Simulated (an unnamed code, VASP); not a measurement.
**SnO2: VASP beside the unnamed code**

File INCAR:

```
PREC     = Accurate       # precision mode
ENCUT    = 600            # plane-wave cutoff, eV
EDIFF    = 1E-7           # SCF threshold, eV
ISMEAR   = 0              # smearing method
SIGMA    = 0.1            # smearing width, eV
LREAL    = False          # projectors in reciprocal space
LASPH    = True           # aspherical terms in the spheres
NELM     = 80             # most SCF steps
ALGO     = Normal         # electronic algorithm
ISIF     = 3              # what is computed and relaxed
LWAVE    = False          # write WAVECAR
LCHARG   = False          # write CHGCAR
GGA      = PE             # functional
IBRION   = 2              # ionic algorithm
NSW      = 80             # ionic steps
EDIFFG   = -0.01          # ionic threshold
```

Contents of KPOINTS:

```
regular mesh
0
Gamma
  14 14 14
```

File POSCAR:

```
SnO2
1.0
    0.0000000000      2.5719822669      2.5719822669
    2.5719822669      0.0000000000      2.5719822669
    2.5719822669      2.5719822669      0.0000000000
Sn O
1 2
Direct
    0.0000000000      0.0000000000      0.0000000000
    0.2500000000      0.2500000000      0.2500000000
    0.7500000000      0.7500000000      0.7500000000
```

Input for the unnamed code:

```yaml
crystal:
  lattice:
    - [0.0, 2.5719822669, 2.5719822669]
    - [2.5719822669, 0.0, 2.5719822669]
    - [2.5719822669, 2.5719822669, 0.0]
  atoms:
    - { symbol: Sn, position: [0.0, 0.0, 0.0] }
    - { symbol: O, position: [0.25, 0.25, 0.25] }
    - { symbol: O, position: [0.75, 0.75, 0.75] }
basis:
  ecutwfc: 420
kpoints:
  mp_grid: { grid: [14, 14, 14] }
hamiltonian:
  xc: pbe
scf:
  occupations: { method: gaussian, width: 0.1 }
output:
  forces: true
  stress: true
  eigenvalues: true
  write_density: true
  write_potential: true
  elf: true
  volumetric_format: npy
relax:
  adjacent_minimum: "off"
  f_tol: 0.01
  max_steps: 60
  cell: { stress_tol: 0.1 }
```

Alike in both runs: task relaxation of cell and atoms; functional PBE; k mesh 14 × 14 × 14; occupations gaussian, width 0.1 eV; no spin polarisation.

```csv
,VASP,unnamed code
version,VASP 6.6.1,unnamed code
potentials or method,"VASP PAW PBE potentials, release 64 (Sn_d, O)","scalar-relativistic, plane waves, PAW"
plane-wave cutoff (eV),600,420
valence electrons in the cell,26,26
```

VASP gave:

```
gap on the k mesh at the Fermi level, each at its own relaxed structure (eV)  : none
relaxed volume (Å³/atom)                                                      : 11.36
relaxed length of the cell vector where the two differ most in proportion (Å) : 3.639
```

Estimate the unnamed code's values.

gap on the k mesh at the Fermi level, each at its own relaxed structure (eV): none; relaxed volume (Å³/atom): 11.34; relaxed length of the cell vector where the two differ most in proportion (Å): 3.637.

A gap of «none» marks a metal or a gap that the smearing closes.

Cost of the runs:

|  | VASP | unnamed code |
| --- | --- | --- |
| wall time | not given | 6.3 s |
| run on | 1 core | 1 thread |
| processor | Intel Xeon 8259CL | Intel Xeon Platinum 8488C (Sapphire Rapids) |
| launch command | `mpirun -np 1 vasp_std > vasp.out` | `dft run input.yaml --threads 1 --pin off --max-ram 2560MiB --backend cpu --events-out ev --progress --plain --runs-dir out` |

Each run was timed once on a host shared with other jobs, which can slow it. The unnamed code's time covers its whole relaxation, of 2 steps. The unnamed code was a development build.
